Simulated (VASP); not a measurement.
# BaF2 (Fm-3m) in VASP: further runs

The runs below take BaF2 through elastic constants, with PBEsol.

Program: VASP 6.6.1. These are calculated values, not measurements. Logs are shortened: lines on timing, memory, paths and dates and some standing lists are left out, and cuts for length are marked.

## Step 1: The cell of the first run

Symmetry: Fm-3m, No. 225, cubic system. The conventional cell has a = 6.106 Å, b = 6.106 Å, c = 6.106 Å, α = 90.00°, β = 90.00°, γ = 90.00°. Ba (site symmetry m-3m) has 8 F at 2.64 Å within 3.5 Å. Within 3.5 Å of F (site symmetry -43m) lie 4 Ba at 2.64 Å and 6 F at 3.05 Å.

## Step 2: Elastic constants, PBEsol

INCAR

```
SYSTEM = BaF2
PREC = Accurate ; ENCUT = 600
EDIFF = 1E-8 ; ISMEAR = 0
SIGMA = 0.01 ; LREAL = .False.
LASPH = .True. ; NELM = 120
ALGO = Normal ; ISIF = 3
LWAVE = .False. ; LCHARG = .False.
GGA = PS ; NBANDS = 19
IBRION = 6 ; NFREE = 2
POTIM = 0.015 ; NSW = 1
GGA_COMPAT = .False.
```

KPOINTS

```
regular mesh
0
Gamma
  6 6 6
  0 0 0
```

POSCAR

```
BaF2
1.0
    0.0000000000      3.0528502487      3.0528502487
    3.0528502487      0.0000000000      3.0528502487
    3.0528502487      3.0528502487      0.0000000000
Ba F
1 2
Direct
    0.0000000000      0.0000000000      0.0000000000
    0.2500000000      0.2500000000      0.2500000000
    0.7500000000      0.7500000000      0.7500000000
```

Potentials or basis: VASP PAW PBE potentials, release 64 (Ba_sv, F).

The run is started by

```bash
cat potpaw_PBE.64/Ba_sv/POTCAR potpaw_PBE.64/F/POTCAR > POTCAR
mpirun -np 1 vasp_std > vasp.out
```

OUTCAR:

```text
SYSTEM = BaF2
   PREC = Accurate
   ENCUT = 600
   EDIFF = 1E-8
   ISMEAR = 0
   LREAL = .False.
   LASPH = .True.
   NELM = 120
   ISIF = 3
   GGA = PS
   IBRION = 6
   NFREE = 2
   POTIM = 0.015
   NSW = 1

 ion  position               nearest neighbor table
   1  0.000  0.000  0.000-   3 2.64   3 2.64   3 2.64   2 2.64   2 2.64   2 2.64   3 2.64   2 2.64

   2  0.250  0.250  0.250-   1 2.64   1 2.64   1 2.64   1 2.64
   3  0.750  0.750  0.750-   1 2.64   1 2.64   1 2.64   1 2.64

  LATTYP: Found a face centered cubic cell.
 ALAT       =     6.1057004974

  Lattice vectors:

 A1 = (   0.0000000000,   3.0528502487,   3.0528502487)
 A2 = (   3.0528502487,   0.0000000000,   3.0528502487)
 A3 = (   3.0528502487,   3.0528502487,   0.0000000000)

Analysis of symmetry for initial positions (statically):
=====================================================================
 Subroutine PRICEL returns:
 Original cell was already a primitive cell.

 Routine SETGRP: Setting up the symmetry group for a
 face centered cubic supercell.

 Subroutine GETGRP returns: Found 48 space group operations
 (whereof 48 operations were pure point group operations)
 out of a pool of 48 trial point group operations.

The static configuration has the point symmetry O_h .

Analysis of symmetry for dynamics (positions and initial velocities):
=====================================================================
 Subroutine PRICEL returns:
 Original cell was already a primitive cell.

 Routine SETGRP: Setting up the symmetry group for a
 face centered cubic supercell.

 Subroutine GETGRP returns: Found 48 space group operations
 (whereof 48 operations were pure point group operations)
 out of a pool of 48 trial point group operations.

The dynamic configuration has the point symmetry O_h .

 Subroutine INISYM returns: Found 48 space group operations
 (whereof 48 operations are pure point group operations),
 and found     1 'primitive' translations

----------------------------------------------------------------------------------------

                                     Primitive cell

  volume of cell :      56.9045

  direct lattice vectors                    reciprocal lattice vectors
     0.000000000  3.052850249  3.052850249    -0.163781371  0.163781371  0.163781371
     3.052850249  0.000000000  3.052850249     0.163781371 -0.163781371  0.163781371
     3.052850249  3.052850249  0.000000000     0.163781371  0.163781371 -0.163781371

  length of vectors
     4.317382226  4.317382226  4.317382226     0.283677656  0.283677656  0.283677656

  position of ions in fractional coordinates (direct lattice)
     0.000000000  0.000000000  0.000000000
     0.250000000  0.250000000  0.250000000
     0.750000000  0.750000000  0.750000000

  ion indices of the primitive-cell ions
   primitive index   ion index
                 1           1
                 2           2
                 3           3

----------------------------------------------------------------------------------------

 KPOINTS: regular mesh

Automatic generation of k-mesh.
[... 95 lines left out ...]
   NGX = 17   NGY = 17   NGZ = 17

--------------------------------------- Ionic step        1  -------------------------------------------

 number of electron      23.9999988 magnetization

 Free energy of the ion-electron system (eV)
  ---------------------------------------------------
  ext. energy  EPLUGINS =         0.00000000
  ---------------------------------------------------
  free energy    TOTEN  =       -17.62781364 eV

  energy without entropy =      -17.62781364  energy(sigma->0) =      -17.62781364

------------------------ aborting loop because EDIFF is reached ----------------------------------------

  FORCE on cell =-STRESS in cart. coord.  units (eV):
  Direction    XX          YY          ZZ          XY          YZ          ZX
  --------------------------------------------------------------------------------------
  -------------------------------------------------------------------------------------
  Total        0.8201784      0.8201784      0.8201784      0.0000000      0.0000000      0.0000000
  in kB       23.0925774     23.0925774     23.0925774      0.0000000      0.0000000      0.0000000
  external PRESSURE =      23.0925774 kB  Pullay stress =       0.0000000 kB
[... 92 lines left out ...]
  FREE ENERGIE OF THE ION-ELECTRON SYSTEM (eV)
  ---------------------------------------------------
  free  energy   TOTEN  =       -17.6112959178 eV

  energy  without entropy=      -17.6112959178  energy(sigma->0) =      -17.61129592

[... ionic steps 4 to 14 ...]

--------------------------------------- Ionic step       15  -------------------------------------------

 number of electron      23.9999987 magnetization

------------------------ aborting loop because EDIFF is reached ----------------------------------------
[... 69 lines left out ...]
--------------------------------------- Ionic step       17  -------------------------------------------

 number of electron      23.9999992 magnetization

 Free energy of the ion-electron system (eV)
  ---------------------------------------------------
  ext. energy  EPLUGINS =         0.00000000
  ---------------------------------------------------
  free energy    TOTEN  =       -17.62741879 eV

  energy without entropy =      -17.62741879  energy(sigma->0) =      -17.62741879

 E-fermi :  -1.9133     XC(G=0):  -9.1346

 val. band max:       -2.0163958934   @ k =   0.0000  -0.1667   0.1667
 cond. band min:       4.8199269723   @ k =   0.0000   0.0000   0.0000
 fundamental gap:      6.8363228657
 Fermi energy:        -1.9132719419

 k-point     1 :       0.0000    0.0000    0.0000
  band No.  band energies     occupation
      1     -24.9754      2.00000
      2     -20.8829      2.00000
      3     -20.7684      2.00000
      4      -9.7318      2.00000
      5      -9.7283      2.00000
      6      -9.7252      2.00000
[... 505 lines left out ...]
      6      -9.8183      2.00000
[... 11 lines left out ...]
     18      10.2928      0.00000
     19      12.1843      0.00000

 [... further k-points ...]
[... 5 lines left out ...]
  --------------------------------------------------------------------------------------
  -------------------------------------------------------------------------------------
  Total        0.8223440      0.8222610      0.8222610      0.0000000      0.0575935      0.0000000
  in kB       23.1535504     23.1512141     23.1512141      0.0000000      1.6215758      0.0000000
  external PRESSURE =      23.1519929 kB  Pullay stress =       0.0000000 kB
[... 18 lines left out ...]
  FREE ENERGIE OF THE ION-ELECTRON SYSTEM (eV)
  ---------------------------------------------------
  free  energy   TOTEN  =       -17.6274187914 eV

  energy  without entropy=      -17.6274187914  energy(sigma->0) =      -17.62741879

 INTERNAL STRAIN TENSORS FROM STRAINED CELLS
 ============================================

 INTERNAL STRAIN TENSOR FOR ION    1 for displacements in x,y,z  (eV/Angst):
          X           Y           Z          XY          YZ          ZX
  --------------------------------------------------------------------------------
  x     0.00000    -0.00000     0.00000     0.00000    -0.00000     0.00000
  y    -0.00000    -0.00000     0.00000     0.00000     0.00000    -0.00000
  z     0.00000     0.00000     0.00000     0.00000     0.00000     0.00000

 INTERNAL STRAIN TENSORS FROM DISPLACED ATOMS
 ============================================

 INTERNAL STRAIN TENSOR FOR ION    1 for displacements in x,y,z  (eV/Angst):
          X           Y           Z          XY          YZ          ZX
  --------------------------------------------------------------------------------
  x     0.00000     0.00000     0.00000     0.00000     0.00000     0.00000
  y     0.00000     0.00000     0.00000     0.00000     0.00000     0.00000
  z     0.00000     0.00000     0.00000     0.00000     0.00000     0.00000

 INTERNAL STRAIN TENSOR FOR ION    3 for displacements in x,y,z  (eV/Angst):
          X           Y           Z          XY          YZ          ZX
  --------------------------------------------------------------------------------
  x    -0.00000     0.00000     0.00000    -0.00000     3.84337    -0.00000
  y    -0.00000    -0.00000    -0.00000     0.00000    -0.00000     3.84337
  z    -0.00000    -0.00000    -0.00000     3.84337     0.00000    -0.00000

 Eigenvectors and eigenvalues of the dynamical matrix
 ----------------------------------------------------

   1 f  =    7.849853 THz    49.322078 2PiTHz  261.842896 cm-1    32.464367 meV
             X         Y         Z           dx          dy          dz
      0.000000  0.000000  0.000000     0.000000   -0.000000    0.000000
      1.526425  1.526425  1.526425    -0.705120    0.045774   -0.026660
      4.579275  4.579275  4.579275     0.705120   -0.045774    0.026660
[... 43 lines left out ...]
   9 f/i=    0.005568 THz     0.034984 2PiTHz    0.185724 cm-1     0.023027 meV
             X         Y         Z           dx          dy          dz
      0.000000  0.000000  0.000000     0.013252   -0.045357   -0.883344
      1.526425  1.526425  1.526425     0.004940   -0.016907   -0.329279
      4.579275  4.579275  4.579275     0.004940   -0.016907   -0.329279

--------------------------------------------------------------------------------------------------------

 ELASTIC MODULI CONTR FROM IONIC RELAXATION (kBar)
 Direction    XX          YY          ZZ          XY          YZ          ZX
 --------------------------------------------------------------------------------
 XX          -0.0000     -0.0000     -0.0000      0.0000      0.0000      0.0000
 YY          -0.0000     -0.0000     -0.0000      0.0000     -0.0000      0.0000
 ZZ          -0.0000     -0.0000     -0.0000      0.0000     -0.0000      0.0000
 XY           0.0000      0.0000      0.0000   -173.6558     -0.0000     -0.0000
 YZ           0.0000     -0.0000     -0.0000     -0.0000   -173.6558      0.0000
 ZX           0.0000      0.0000      0.0000     -0.0000      0.0000   -173.6558
 --------------------------------------------------------------------------------

 TOTAL ELASTIC MODULI (kBar)
 Direction    XX          YY          ZZ          XY          YZ          ZX
 --------------------------------------------------------------------------------
 XX        1015.5755    534.9863    534.9863      0.0000      0.0000      0.0000
 YY         534.9863   1015.5755    534.9863      0.0000     -0.0000      0.0000
 ZZ         534.9863    534.9863   1015.5755      0.0000     -0.0000      0.0000
 XY           0.0000      0.0000      0.0000    269.3285     -0.0000     -0.0000
 YZ           0.0000     -0.0000     -0.0000     -0.0000    269.3285      0.0000
 ZX           0.0000      0.0000      0.0000     -0.0000      0.0000    269.3285
 --------------------------------------------------------------------------------
```

Wall time 20 min (1 thread of Oxide Virtual Turin-like, shared host); peak memory 0.27 GiB.

Results:

```yaml
Elastic_constants_C11_C12_C44: 104, 56, 27 GPa
Voigt_bulk_modulus: 72 GPa
Highest_phonon_frequency_at_Γ_LO-TO_splitting_left_out: 262 cm⁻¹
```

Phonon frequencies in cm⁻¹ (negative: imaginary):
```tsv
q point	frequencies
(0.000, 0.000, 0.000)	0 0 0 204 204 204 262 262 262
```

Elastic tensor in Voigt notation (GPa, in the Cartesian axes of the cell as first typed):
```
104  56  56   0   0   0
 56 104  56   0   0   0
 56  56 104   0   0   0
  0   0   0  27   0   0
  0   0   0   0  27   0
  0   0   0   0   0  27
```

Clamped-ion elastic tensor (GPa):
```
104  56  56   0   0   0
 56 104  56   0   0   0
 56  56 104   0   0   0
  0   0   0  44   0   0
  0   0   0   0  44   0
  0   0   0   0   0  44
```

On the elastic constants: the cell is under a pressure of 2.3 GPa, the mean of the first three numbers on the first "in kB" line of OUTCAR. By the convention of its IBRION = 6 tables, VASP leaves the pressure out of the nine constants of the upper-left block (C11, C12, …, C33). The slopes of stress against strain, which give the moduli and decide stability, include it. So 2.3 GPa was added to those nine, and the others, such as C44, are unchanged. That makes C11 104 GPa in place of 102, and the Voigt bulk modulus 72 GPa in place of 70. The table in the OUTCAR excerpt is as VASP printed it.

Caveat: the cell is under stress, which shifts elastic constants; the PAW data sets were made with another functional, which shifts forces and pressure a little; spin-orbit coupling is left out, which moves the levels of the heavy elements.

[end of part 1 of 2]
